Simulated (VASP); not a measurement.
# In (P6_3/mmc) in VASP: further runs

The runs below take In through relaxation of cell and atoms, with PBE.

All numbers are computed with VASP 6.6.1; they aren't measurements. Logs are shortened: lines on timing, memory, paths and dates and some standing lists are left out, and cuts for length are marked.

### Step 1. The cell of the first run

It takes space group P6_3/mmc (No. 194, hexagonal). The conventional cell has a = 2.528 Å, b = 2.528 Å, c = 4.194 Å, α = 90.00°, β = 90.00°, γ = 120.00°. Within 3.3 Å of In (site symmetry -6m2) lie 12 In at 2.53 to 2.55 Å.

This isn't the form of In at room conditions, which is tetragonal.

### Step 2. Relaxation of cell and atoms, PBE, target pressure 280 GPa, at which the enthalpy is minimised

INCAR reads:

```
SYSTEM = In
PREC     = Accurate       ! precision mode
ENCUT    = 600            ! plane-wave cutoff, eV
EDIFF    = 1E-7           ! SCF threshold, eV
ISMEAR   = -1             ! smearing method
SIGMA    = 0.05           ! smearing width, eV
LREAL    = .False.        ! projectors in reciprocal space
LASPH    = .True.         ! aspherical terms in the spheres
NELM     = 60             ! most SCF steps
ALGO     = Normal         ! electronic algorithm
ISIF     = 3              ! what is computed and relaxed
LWAVE    = .False.        ! write WAVECAR
LCHARG   = .False.        ! write CHGCAR
GGA      = PE             ! functional
IBRION   = 2              ! ionic algorithm
NSW      = 32             ! ionic steps
EDIFFG   = -0.005         ! ionic threshold
PSTRESS  = 2800.0
```

KPOINTS reads:

```
Automatic mesh
0
Gamma
  17 17 9
  0 0 0
```

POSCAR reads:

```
In
1.0
    2.5281346883      0.0000000000      0.0000000000
   -1.2640673442      2.1894288643      0.0000000000
    0.0000000000      0.0000000000      4.1938001839
In
2
Direct
    0.3333333333      0.6666666667      0.2500000000
    0.6666666667      0.3333333333      0.7500000000
```

Potentials or basis: VASP PAW PBE potentials, release 64 (In_d).

Run with:

```sh
cat potpaw_PBE.64/In_d/POTCAR > POTCAR
mpirun -np 1 vasp_std > vasp.out
```

OUTCAR:

```text
SYSTEM = In
   PREC = Accurate
   ENCUT = 600
   EDIFF = 1E-7
   ISMEAR = -1
   LREAL = .False.
   LASPH = .True.
   NELM = 60
   ISIF = 3
   GGA = PE
   IBRION = 2
   NSW = 32
   EDIFFG = -0.005
   PSTRESS = 2800.0

 ion  position               nearest neighbor table
   1  0.333  0.667  0.250-   2 2.55   2 2.55   2 2.55   2 2.55   2 2.55   2 2.55   2 3.59   2 3.59
                             2 3.59   2 3.59   2 3.59   2 3.59
   2  0.667  0.333  0.750-   1 2.55   1 2.55   1 2.55   1 2.55   1 2.55   1 2.55   1 3.59   1 3.59
                             1 3.59   1 3.59   1 3.59   1 3.59

  LATTYP: Found a hexagonal cell.
 ALAT       =     2.5281346883
 C/A-ratio  =     1.6588515649

  Lattice vectors:

 A1 = (   2.5281346883,   0.0000000000,   0.0000000000)
 A2 = (  -1.2640673442,   2.1894288643,   0.0000000000)
 A3 = (   0.0000000000,   0.0000000000,   4.1938001839)

Analysis of symmetry for initial positions (statically):
=====================================================================
 Subroutine PRICEL returns:
 Original cell was already a primitive cell.

 Routine SETGRP: Setting up the symmetry group for a
 hexagonal supercell.

 Subroutine GETGRP returns: Found 24 space group operations
 (whereof 12 operations were pure point group operations)
 out of a pool of 24 trial point group operations.

The static configuration has the point symmetry D_3d.
 The point group associated with its full space group is D_6h.

Analysis of symmetry for dynamics (positions and initial velocities):
=====================================================================
 Subroutine PRICEL returns:
 Original cell was already a primitive cell.

 Routine SETGRP: Setting up the symmetry group for a
 hexagonal supercell.

 Subroutine GETGRP returns: Found 24 space group operations
 (whereof 12 operations were pure point group operations)
 out of a pool of 24 trial point group operations.

The dynamic configuration has the point symmetry D_3d.
 The point group associated with its full space group is D_6h.

 Subroutine INISYM returns: Found 24 space group operations
 (whereof 12 operations are pure point group operations),
 and found     1 'primitive' translations

----------------------------------------------------------------------------------------

                                     Primitive cell

  volume of cell :      23.2134

  direct lattice vectors                    reciprocal lattice vectors
     2.528134688  0.000000000  0.000000000     0.395548546  0.228370060  0.000000000
    -1.264067344  2.189428864  0.000000000     0.000000000  0.456740119  0.000000000
     0.000000000  0.000000000  4.193800184     0.000000000  0.000000000  0.238447221

  length of vectors
     2.528134688  2.528134688  4.193800184     0.456740119  0.456740119  0.238447221

  position of ions in fractional coordinates (direct lattice)
     0.333333333  0.666666667  0.250000000
     0.666666667  0.333333333  0.750000000

  ion indices of the primitive-cell ions
   primitive index   ion index
                 1           1
                 2           2

----------------------------------------------------------------------------------------

 KPOINTS: Automatic mesh

Automatic generation of k-mesh.
 Grid dimensions read from file:
 generate k-points for:   17   17    9

 Generating k-lattice:

  Cartesian coordinates                     Fractional coordinates (reciprocal lattice)
     0.023267562  0.013433533  0.000000000     0.058823529  0.000000000  0.000000000
     0.000000000  0.026867066  0.000000000     0.000000000  0.058823529  0.000000000
     0.000000000  0.000000000  0.026494136     0.000000000  0.000000000  0.111111111

  Length of vectors
     0.026867066  0.026867066  0.026494136

  Shift w.r.t. Gamma in fractional coordinates (k-lattice)
     0.000000000  0.000000000  0.000000000

 Subroutine IBZKPT returns following result:
 ===========================================

 Found    165 irreducible k-points:

 Following reciprocal coordinates:
            Coordinates               Weight
  0.000000  0.000000  0.000000      1.000000
  0.058824 -0.000000  0.000000      6.000000
  0.117647  0.000000  0.000000      6.000000
  0.176471  0.000000  0.000000      6.000000
  0.235294  0.000000  0.000000      6.000000
  0.294118 -0.000000  0.000000      6.000000
[... 16 lines left out ...]
  0.411765  0.117647  0.000000     12.000000
  0.176471  0.176471  0.000000      6.000000
 [... further k-points ...]
   k-points           NKPTS =    165   k-points in BZ     NKDIM =    165   number of bands    NBANDS=     17
   number of dos      NEDOS =    301   number of ions     NIONS =      2
   total plane-waves  NPLWV =  14400
   dimension x,y,z NGX =    20 NGY =   20 NGZ =   36
   dimension x,y,z NGXF=    40 NGYF=   40 NGZF=   72
   ions per type =               2
   NGX,Y,Z   is equivalent  to a cutoff of  13.15, 13.15, 14.27 a.u.
   NGXF,Y,Z  is equivalent  to a cutoff of  26.30, 26.30, 28.54 a.u.
 SYSTEM =  In
   PREC   = accura    normal or accurate (medium, high low for compatibility)
   ISTART =      0    job   : 0-new  1-cont  2-samecut
   ICHARG =      2    charge: 1-file 2-atom 10-const
   ISPIN  =      1    spin polarized calculation?
   LNONCOLLINEAR =      F non collinear calculations
   LSORBIT =      F    spin-orbit coupling
   LASPH  =      T    aspherical Exc in radial PAW
   ENCUT  =  600.0 eV  44.10 Ry    6.64 a.u.   5.05  5.05  8.38*2*pi/ulx,y,z
   NELM   =     60;   NELMIN=  2; NELMDL= -5     # of ELM steps
   EDIFF  = 0.1E-06   stopping-criterion for ELM
   LREAL  =      F    real-space projection
   EDIFFG = -.5E-02   stopping-criterion for IOM
   NSW    =     32    number of steps for IOM
   IBRION =      2    ionic relax: 0-MD 1-quasi-New 2-CG
   NFREE  =      1    steps in history (QN), initial steepest desc. (CG)
   ISIF   =      3    stress and relaxation
   ISYM   =      2    0-nonsym 1-usesym 2-fastsym
   POTIM  = 0.5000    time-step for ionic-motion
   TEBEG  =    0.0;   TEEND  =   0.0 temperature during run
   PSTRESS= 2800.0 pullay stress
   NELECT =      26.0000    total number of electrons
   NUPDOWN=      -1.0000    fix difference up-down
   EMIN   =  10.00;   EMAX   =-10.00  energy-range for DOS
   EFERMI =   0.00;   METHOD = LEGACY
   ISMEAR =    -1;   SIGMA  =   0.05  broadening in eV -4-tet -1-fermi 0-gaus
   EFERMI_NEDOS =   21; number of points for ismear=-14 and -15
   IALGO  =     38    algorithm
   IMIX   =      4    mixing-type and parameters
     AMIX     =   0.40;   BMIX     =  1.00
     AMIX_MAG =   1.60;   BMIX_MAG =  1.00
  volume/ion in A,a.u.               =      11.61        78.33
  Fermi-wavevector in a.u.,A,eV,Ry     =   1.700147  3.212811 39.327616  2.890498
  Thomas-Fermi vector in A             =   2.780335
   LORBIT       =      0    0 simple, 1 ext, 2 COOP (PROOUT), +10 PAW based schemes
   GGA     = PE    functional components
   LHFCALC =     F    Hartree Fock is set to
   AEXX    =    0.0000 exact exchange contribution
   IVDW    =     0    specifies the selected vdW correction
   LEPSILON=     F    determine dielectric tensor
   LRPA    =     F    only Hartree local field effects (RPA)
 conjugate gradient relaxation of ions
 non-spin polarized calculation
  energy-cutoff  :      600.00
  volume of cell :       23.21
 maximum number of plane-waves:       790
   NGX = 11   NGY = 11   NGZ = 17

--------------------------------------- Ionic step        1  -------------------------------------------

 number of electron      26.0000005 magnetization

 Free energy of the ion-electron system (eV)
  ---------------------------------------------------
  ext. energy  EPLUGINS =         0.00000000
  ---------------------------------------------------
  free energy    TOTEN  =         6.70847108 eV

  energy without entropy =        6.71584376  energy(sigma->0) =        6.71215742

------------------------ aborting loop because EDIFF is reached ----------------------------------------

  FORCE on cell =-STRESS in cart. coord.  units (eV):
  Direction    XX          YY          ZZ          XY          YZ          ZX
  --------------------------------------------------------------------------------------
  -------------------------------------------------------------------------------------
  Total       40.7663233     40.7663233     40.7883147     -0.0000000     -0.0000000     -0.0000000
  in kB     2813.6711994   2813.6711995   2815.1890387     -0.0000001     -0.0000000     -0.0000000
  external PRESSURE =      14.1771459 kB  Pullay stress =    2800.0000000 kB
[... 61 lines left out ...]
  enthalpy is  TOTEN    =        47.2901197316 eV   P V=       41.1742464146

--------------------------------------- Ionic step        3  -------------------------------------------

 number of electron      26.0000006 magnetization

 Free energy of the ion-electron system (eV)
  ---------------------------------------------------
  ext. energy  EPLUGINS =         0.00000000
  ---------------------------------------------------
  free energy    TOTEN  =         6.65246058 eV

  energy without entropy =        6.65982413  energy(sigma->0) =        6.65614235

 E-fermi :  22.8042     XC(G=0): -14.7861

 val. band max:       22.8009011894   @ k =   0.2941   0.2941   0.4444
 cond. band min:      22.8217995376   @ k =   0.4706   0.0588   0.0000
 fundamental gap:      0.0208983481
 Fermi energy:        22.8041904885

 k-point     1 :       0.0000    0.0000    0.0000
  band No.  band energies     occupation
      1       2.9261      2.00000
      2       4.0150      2.00000
      3       4.2334      2.00000
      4       4.4275      2.00000
      5       4.4275      2.00000
      6       4.6760      2.00000
[... 9 lines left out ...]
     16      35.4830      0.00000
     17      37.5376      0.00000
[... 443 lines left out ...]
      1       3.5844      2.00000
      2       3.6399      2.00000
      3       3.9014      2.00000
      4       4.4424      2.00000
      5       4.6906      2.00000
      6       5.0179      2.00000
[... 9 lines left out ...]
     16      32.2706      0.00000
     17      33.3649      0.00000

 [... further k-points ...]

------------------------ aborting loop because EDIFF is reached ----------------------------------------

  FORCE on cell =-STRESS in cart. coord.  units (eV):
  Direction    XX          YY          ZZ          XY          YZ          ZX
  --------------------------------------------------------------------------------------
  -------------------------------------------------------------------------------------
  Total       40.6172490     40.6172490     40.6332831     -0.0000000      0.0000000      0.0000000
  in kB     2799.5263159   2799.5263161   2800.6314572     -0.0000001      0.0000000      0.0000000
  external PRESSURE =      -0.1053036 kB  Pullay stress =    2800.0000000 kB
[... 17 lines left out ...]
  FREE ENERGIE OF THE ION-ELECTRON SYSTEM (eV)
  ---------------------------------------------------
  free  energy   TOTEN  =         6.6524605751 eV

  energy  without entropy=        6.6598241294  energy(sigma->0) =        6.65614235

  enthalpy is  TOTEN    =        47.2765820589 eV   P V=       40.6241214839

 reached required accuracy - stopping structural energy minimisation
```

It took 2.4 min on 1 thread of Intel Xeon Platinum 8488C (Sapphire Rapids), shared host; peak memory 0.2 GiB.

What came out:

| Property | Result |
| --- | --- |
| Free energy | 6.6525 eV |
| Relaxed volume | 11.62 Å³/atom |
| Relaxed cell | a = 2.529 Å, b = 2.529 Å, c = 4.196 Å, α = 90.00°, β = 90.00°, γ = 120.00° |
| Space group after relaxing (to 0.1 Å) | P6_3/mmc (No. 194) |
| Energy change on relaxing (the run minimises the enthalpy) | -28.0 meV/atom |
| Ionic steps | 3 |
| Pressure after relaxing | 280.0 GPa |
| Band gap on the k mesh | zero (bands 13 and 14 overlap by 8.07 eV) |

The path:
```tsv
step	energy change (eV)	largest force (eV/Å)	pressure (GPa)	volume (Å³)
1	0.0000	0.0000	281.42	23.21
2	-0.5926	0.0000	266.38	23.56
3	-0.0560	0.0000	279.99	23.25
```

Final structure:
```
In
1.0
     2.52925    0.00000    0.00000
    -1.26463    2.19040    0.00000
     0.00000    0.00000    4.19586
In
2
Direct
  0.33333 0.66667 0.25000
  0.66667 0.33333 0.75000
```

Caveat: the cell is relaxed towards a set pressure, so the run minimises the enthalpy, not the energy; spin-orbit coupling is left out, which moves the levels of the heavy elements.

### Step 3. Relaxation of cell and atoms, PBE, target pressure 280 GPa, at which the enthalpy is minimised

This run uses another cell than the first one, of 11.69 Å³/atom.

INCAR reads:

```
SYSTEM = In
  ALGO = Normal
  EDIFF = 1E-6
  EDIFFG = -0.005
  ENCUT = 600
  GGA = PE
  IBRION = 2
  ISIF = 3
  ISMEAR = -1
  LASPH = .TRUE.
  LCHARG = .FALSE.
  LREAL = .FALSE.
  LWAVE = .FALSE.
  NELM = 80
  NSW = 60
  PREC = Accurate
  PSTRESS = 2800.0
  SIGMA = 0.05
```

KPOINTS reads:

```
k-points
0
G
  17 17 9
  0 0 0
```

POSCAR reads:

```
In
1.0
    2.5544213314      0.0000000000      0.0000000000
   -1.2772106657      2.2121937650      0.0000000000
    0.0000000000      0.0000000000      4.1381625569
In
2
Direct
    0.3333333333      0.6666666667      0.2500000000
    0.6666666667      0.3333333333      0.7500000000
```

Potentials or basis: VASP PAW PBE potentials, release 64 (In_d).

Run with:

```sh
cat potpaw_PBE.64/In_d/POTCAR > POTCAR
mpirun -np 1 vasp_std > vasp.out
```

OUTCAR:

```text
SYSTEM = In
   EDIFF = 1E-6
   EDIFFG = -0.005
   ENCUT = 600
   GGA = PE
   IBRION = 2
   ISIF = 3
   ISMEAR = -1
   LASPH = .TRUE.
   LREAL = .FALSE.
   NELM = 80
   NSW = 60
   PREC = Accurate
   PSTRESS = 2800.0

 ion  position               nearest neighbor table
   1  0.333  0.667  0.250-   2 2.54   2 2.54   2 2.54   2 2.54   2 2.54   2 2.54   2 3.60   2 3.60
                             2 3.60   2 3.60   2 3.60   2 3.60
   2  0.667  0.333  0.750-   1 2.54   1 2.54   1 2.54   1 2.54   1 2.54   1 2.54   1 3.60   1 3.60
                             1 3.60   1 3.60   1 3.60   1 3.60

  LATTYP: Found a hexagonal cell.
 ALAT       =     2.5544213314
 C/A-ratio  =     1.6200000000

  Lattice vectors:

 A1 = (   2.5544213314,   0.0000000000,   0.0000000000)
 A2 = (  -1.2772106657,   2.2121937650,   0.0000000000)
[... 376 lines left out ...]
  free energy    TOTEN  =         6.65347747 eV

  energy without entropy =        6.66083507  energy(sigma->0) =        6.65715627

 E-fermi :  22.8050     XC(G=0): -14.7862

 val. band max:       22.8013880666   @ k =   0.2941   0.2941   0.4444
 cond. band min:      22.8229452679   @ k =   0.4706   0.0588   0.0000
 fundamental gap:      0.0215572013
 Fermi energy:        22.8049833204

 k-point     1 :       0.0000    0.0000    0.0000
  band No.  band energies     occupation
      1       2.9266      2.00000
      2       4.0154      2.00000
      3       4.2342      2.00000
      4       4.4281      2.00000
      5       4.4281      2.00000
      6       4.6767      2.00000
[... 457 lines left out ...]
      4       4.4427      2.00000
      5       4.6914      2.00000
      6       5.0183      2.00000
[... 9 lines left out ...]
     16      32.2712      0.00000
     17      33.3657      0.00000

 [... further k-points ...]

------------------------ aborting loop because EDIFF is reached ----------------------------------------

  FORCE on cell =-STRESS in cart. coord.  units (eV):
  Direction    XX          YY          ZZ          XY          YZ          ZX
  --------------------------------------------------------------------------------------
  -------------------------------------------------------------------------------------
  Total       40.6182038     40.6182039     40.6310667      0.0000000      0.0000000     -0.0000000
  in kB     2799.6646665   2799.6646667   2800.5512559      0.0000000      0.0000000     -0.0000000
  external PRESSURE =      -0.0398036 kB  Pullay stress =    2800.0000000 kB
[... 21 lines left out ...]
  energy  without entropy=        6.6608350686  energy(sigma->0) =        6.65715627

  enthalpy is  TOTEN    =        47.2765464103 eV   P V=       40.6230689452

 reached required accuracy - stopping structural energy minimisation
```

OSZICAR:

```text
N       E                     dE             d eps       ncg     rms          rms(c)
DAV:   1     0.200716322523E+03    0.20072E+03   -0.14873E+04  5954   0.303E+03
DAV:   2     0.157826941301E+02   -0.18493E+03   -0.18285E+03  5617   0.436E+02
DAV:   3     0.595475592295E+01   -0.98279E+01   -0.97408E+01  6587   0.127E+02
DAV:   4     0.575613215501E+01   -0.19862E+00   -0.19836E+00  7413   0.160E+01
[... 78 lines left out ...]
       N       E                     dE             d eps       ncg     rms          rms(c)
DAV:   1     0.665347034989E+01   -0.53590E-02   -0.16653E-04  6185   0.292E-01    0.241E-02
DAV:   2     0.665347522043E+01    0.48705E-05   -0.11896E-05  7961   0.913E-02    0.680E-03
DAV:   3     0.665347673348E+01    0.15131E-05   -0.10760E-06  2974   0.332E-02    0.325E-03
DAV:   4     0.665347746512E+01    0.73164E-06   -0.66799E-07  3660   0.134E-02
  10 F= 0.47276546E+02 E0= 0.47280225E+02  d E =-.515900E-04
```

Run time: 4.5 min. Hardware: 1 thread of Intel Xeon Platinum 8488C (Sapphire Rapids), shared host; peak memory 0.2 GiB.

Results:

* Free energy: 6.6535 eV
* Relaxed volume: 11.62 Å³/atom
* Relaxed cell: a = 2.529 Å, b = 2.529 Å, c = 4.196 Å, α = 90.00°, β = 90.00°, γ = 120.00°
* Space group after relaxing (to 0.1 Å): P6_3/mmc (No. 194)
* Energy change on relaxing (the run minimises the enthalpy): +113.4 meV/atom
* Ionic steps: 10
* Pressure after relaxing: 280.0 GPa
* Band gap on the k mesh: zero (bands 13 and 14 overlap by 8.08 eV)

Step by step:
```csv
step,energy change (eV),largest force (eV/Å),pressure (GPa),volume (Å³)
1,0.0000,0.0000,274.47,23.38
2,2.5875,0.0000,340.91,22.03
3,0.3946,0.0000,284.30,23.15
4,-0.1166,0.0000,270.94,23.46
5,0.1788,0.0000,278.77,23.27
6,0.1927,0.0000,279.14,23.26
7,0.1985,0.0000,279.33,23.26
8,0.3687,0.0000,283.59,23.16
9,0.2321,0.0000,280.20,23.24
10,0.2267,0.0000,280.00,23.24
```

Final structure:
```cif
data_structure
_symmetry_space_group_name_H-M 'P 1'
_symmetry_Int_Tables_number 1
_cell_length_a 2.5293
_cell_length_b 2.5293
_cell_length_c 4.1956
_cell_angle_alpha 90.000
_cell_angle_beta 90.000
_cell_angle_gamma 120.000
_cell_volume 23.24
loop_
_atom_site_label
_atom_site_type_symbol
_atom_site_fract_x
_atom_site_fract_y
_atom_site_fract_z
_atom_site_occupancy
In1 In 0.33333 0.66667 0.25000 1
In2 In 0.66667 0.33333 0.75000 1
```

Levels at points of the mesh, in eV from the Fermi level:
```
           k point  band 9  band 10  band 11  band 12  band 13  band 14  band 15  band 16  band 17
(0.00, 0.00, 0.00)  -17.62   -16.44   -16.44    -9.49    -4.96    10.18    11.99    12.68    14.73
```

Caveat: the cell is relaxed towards a set pressure, so the run minimises the enthalpy, not the energy; spin-orbit coupling is left out, which moves the levels of the heavy elements.

The gap in the log of VASP goes by the Fermi energy; the results here count the filled bands.